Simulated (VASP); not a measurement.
Here is a VASP 6.6.1 calculation.

The input POSCAR:

```
SrC2
1.0
    2.4826310272      1.4333478584      2.3041224295
   -2.4826310272      1.4333478584      2.3041224295
    0.0000000000     -2.8666952173      2.3041227402
Sr C
1 2
Direct
    0.0000000000      0.0000000000      0.0000000000
    0.5908026764      0.5908026764      0.5908026764
    0.4091973236      0.4091973236      0.4091973236
```

File INCAR.step1:

```
SYSTEM = SrC2
PREC = Accurate ; ENCUT = 660
ISMEAR = -1 ; SIGMA = 0.02
LREAL = .False. ; LASPH = .True.
NELM = 120 ; NBANDS = 16
GGA = PE ; ALGO = Normal
EDIFF = 1E-5 ; LWAVE = .True.
LCHARG = .False. ; GGA_COMPAT = .False.
```

The input INCAR.step2:

```
SYSTEM = SrC2
PREC = Accurate ; ENCUT = 660
EDIFF = 1E-6 ; ISMEAR = -1
SIGMA = 0.02 ; LREAL = .False.
LASPH = .True. ; NELM = 120
ALGO = Normal ; ISIF = 2
LWAVE = .False. ; LCHARG = .False.
METAGGA = R2SCAN ; LMIXTAU = .True.
IVDW = 12 ; VDW_S6 = 1.0
VDW_S8 = 0.78981345 ; VDW_A1 = 0.49484001
VDW_A2 = 5.73083694 ; NBANDS = 16
ISTART = 1 ; GGA_COMPAT = .False.
```

KPOINTS

```
Automatic mesh
0
Gamma
  5 5 5
  0 0 0
```

Potentials or basis: VASP PAW PBE potentials, release 64 (Sr_sv, C).

Run with:

```sh
$ cat potpaw_PBE.64/Sr_sv/POTCAR potpaw_PBE.64/C/POTCAR > POTCAR
$ cp INCAR.step1 INCAR
$ mpirun -np 1 vasp_std > vasp.out
$ cp INCAR.step2 INCAR
$ mpirun -np 1 vasp_std > vasp.out
```

Task: Estimate the largest force.

Result: 0.165 eV/Å.

Task: Estimate the band gap on the k mesh.

Result: 2.18 eV (least direct gap 2.85 eV).

Forces on the atoms (eV/Å):
```
Sr   0.000  0.000  0.000
C    0.000  0.000  0.165
C    0.000  0.000 -0.165
```

Caveat: three body term missing; the PAW data sets were made with another functional, which shifts forces and pressure a little. A k mesh can miss the band edges.

Cost: the r2SCAN+D3(BJ) single point behind this (3 atoms in its input) took 37 s (wall time) on one MPI rank of Intel Xeon 8481C. The host was shared with other jobs.
